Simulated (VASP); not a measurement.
Si5Br (f.lda): relaxation of the atoms with LDA

Slab: Si5Br (f.lda), a slab with vacuum.

```
Si Br
1.0
     7.63883    0.00000    0.00000
     0.00000    3.81941    0.00000
     0.00000    0.00000   30.33830
Si Br
20 4
Direct
  0.90574 0.00000 0.29970
  0.59426 0.00000 0.29970
  0.50000 0.50000 0.34421
  0.00000 0.50000 0.34421
  0.25000 0.50000 0.38872
  0.75000 0.50000 0.38872
  0.75000 0.00000 0.43323
  0.25000 0.00000 0.43323
  0.50000 0.00000 0.47774
  0.00000 0.00000 0.47774
  0.00000 0.50000 0.52226
  0.50000 0.50000 0.52226
  0.75000 0.50000 0.56677
  0.25000 0.50000 0.56677
  0.25000 0.00000 0.61128
  0.75000 0.00000 0.61128
  0.00000 0.00000 0.65579
  0.50000 0.00000 0.65579
  0.40574 0.50000 0.70030
  0.09426 0.50000 0.70030
  0.51473 0.50000 0.76927
  0.98527 0.50000 0.76927
  0.01473 0.00000 0.23073
  0.48527 0.00000 0.23073
```

```yaml
Program: VASP 6.6.1
Task: relaxation of the atoms
Functional: LDA
Potentials_or_basis: VASP PAW LDA potentials, release 64 (Si, Br)
Cutoff: 520 eV
k_mesh: 3 × 5 × 1
Occupations: gaussian, width 0.03 eV
Spin: no spin polarisation
Dipole_correction: yes
Further_INCAR_settings: LREAL = Auto; ALGO = Normal; EDIFF = 1e-06; IBRION = 2; EDIFFG = -0.08; NSW = 80
```

```
Energy gained by relaxing    : 29.9 meV/atom
Ionic steps                  : 14
Largest force after relaxing : 0.050 eV/Å
Band gap on the k mesh       : 0.75 eV, indirect (least direct gap 0.79 eV)
```

Forces on the atoms (eV/Å):
```
Si   0.005  0.000  0.038
Si  -0.005  0.000  0.038
Si  -0.021  0.000  0.033
Si   0.021  0.000  0.033
Si   0.000  0.000  0.019
Si   0.000  0.000 -0.049
Si   0.000  0.000 -0.050
Si   0.000  0.000  0.033
Si  -0.003  0.000 -0.008
Si   0.003  0.000 -0.008
Si  -0.003  0.000  0.008
Si   0.003  0.000  0.008
Si   0.000  0.000 -0.033
Si   0.000  0.000  0.050
Si   0.000  0.000  0.049
Si   0.000  0.000 -0.019
Si  -0.021  0.000 -0.033
Si   0.021  0.000 -0.033
Si   0.005  0.000 -0.038
Si  -0.005  0.000 -0.038
Br  -0.003  0.000 -0.035
Br   0.003  0.000 -0.035
Br  -0.003  0.000  0.035
Br   0.003  0.000  0.035
```

Step by step:
```
step  energy change (eV)  largest force (eV/Å)  pressure (GPa)
   1              0.0000                1.5323           -1.27
   2             -0.4796                0.7139           -1.03
   3             -0.4897                0.7502           -0.97
   4             -0.5790                0.3433           -0.88
   5             -0.6346                0.5711           -0.68
   6             -0.6826                0.1480           -0.58
   7             -0.6841                0.1746           -0.56
   8             -0.6962                0.1203           -0.49
   9             -0.6965                0.1492           -0.47
  10             -0.7055                0.1053           -0.49
  11             -0.7062                0.1167           -0.49
  12             -0.7139                0.0828           -0.43
  13             -0.7149                0.1034           -0.40
  14             -0.7186                0.0499           -0.34
```

Final structure:
```xyz
24
Lattice="7.6388 0.0000 0.0000 0.0000 3.8194 0.0000 0.0000 0.0000 30.3383" Properties=species:S:1:pos:R:3 pbc="T T T"
Si    6.9297    0.0000    9.2071
Si    4.5286    3.8194    9.2071
Si    3.9109    1.9097   10.4114
Si    7.5473    1.9097   10.4114
Si    1.9097    1.9097   11.6643
Si    5.7291    1.9097   11.8889
Si    5.7291    3.8194   13.2058
Si    1.9097    3.8194   13.0626
Si    3.8015    0.0000   14.4913
Si    0.0179    3.8194   14.4913
Si    7.6209    1.9097   15.8470
Si    3.8373    1.9097   15.8470
Si    5.7291    1.9097   17.2757
Si    1.9097    1.9097   17.1325
Si    1.9097    3.8194   18.4494
Si    5.7291    3.8194   18.6740
Si    0.0915    0.0000   19.9269
Si    3.7279    0.0000   19.9269
Si    3.1103    1.9097   21.1312
Si    0.7091    1.9097   21.1312
Br    3.8337    1.9097   23.2242
Br    7.6245    1.9097   23.2242
Br    0.0143    3.8194    7.1141
Br    3.8051    3.8194    7.1141
```

Levels at points of the mesh, in eV from the valence-band top:
```csv
k point,band 50,band 51,band 52,band 53,band 54,band 55,band 56,band 57,band 58,band 59
"(0.00, 0.00, 0.00)",-0.35,-0.34,-0.30,-0.28,-0.04,0.75,0.78,1.13,1.30,1.75
```

It took 36 min on 1 thread of Intel(R) Xeon(R) 6975P-C (Granite Rapids), with other jobs on the host, peak memory 0.73 GiB.

Caveat: the relaxation stopped at a loose force limit of 0.08 eV/Å, so its end isn't a converged minimum.
